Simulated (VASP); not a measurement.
Input of a VASP 6.6.1 run:

Contents of INCAR:

```
SYSTEM = GaN
PREC     = Accurate       ! precision mode
ENCUT    = 520            ! plane-wave cutoff, eV
EDIFF    = 1E-6           ! SCF threshold, eV
ISMEAR   = 0              ! smearing method
SIGMA    = 0.05           ! smearing width, eV
LREAL    = .False.        ! projectors in reciprocal space
LASPH    = .True.         ! aspherical terms in the spheres
NELM     = 100            ! most SCF steps
ALGO     = Normal         ! electronic algorithm
ISIF     = 2              ! what is computed and relaxed
LWAVE    = .False.        ! write WAVECAR
LCHARG   = .False.        ! write CHGCAR
GGA      = PE             ! functional
NBANDS   = 16             ! bands
```

File KPOINTS:

```
regular mesh
0
Gamma
  10 10 10
  0 0 0
```

POSCAR

```
GaN
1.0
    0.0000000000      2.2742384928      2.2742384928
    2.2742384928      0.0000000000      2.2742384928
    2.2742384928      2.2742384928      0.0000000000
Ga N
1 1
Direct
    0.0000000000      0.0000000000      0.0000000000
    0.6510657850      0.6510657850      0.8489342150
```

Potentials or basis: VASP PAW PBE potentials, release 64 (Ga_d, N).

Launch:

```console
$ cat potpaw_PBE.64/Ga_d/POTCAR potpaw_PBE.64/N/POTCAR > POTCAR
$ mpirun -np 1 vasp_std > vasp.out
```

Task: Estimate the pressure.

Result: 15.8 GPa.

Task: What does it give for the largest force?

Result: 3.855 eV/Å.

Stress tensor (GPa, compression positive):
```
 22.86 -23.89   0.00
-23.89  22.86   0.00
  0.00   0.00   1.54
```

Caveat: the cell differs from its parent crystal (atom 2 (N) moved by (+0.000, -0.450) A along [1 1 0] and z); the cell stands under pressure; forces of over 1 eV/Å act on the atoms, so gaps and moduli don't describe the material at rest.

Timing: the PBE single point behind this (2 atoms in its input) took 57 s (wall time) on one MPI rank of Intel Xeon 8259CL. The host was shared with other jobs, which can slow a run.
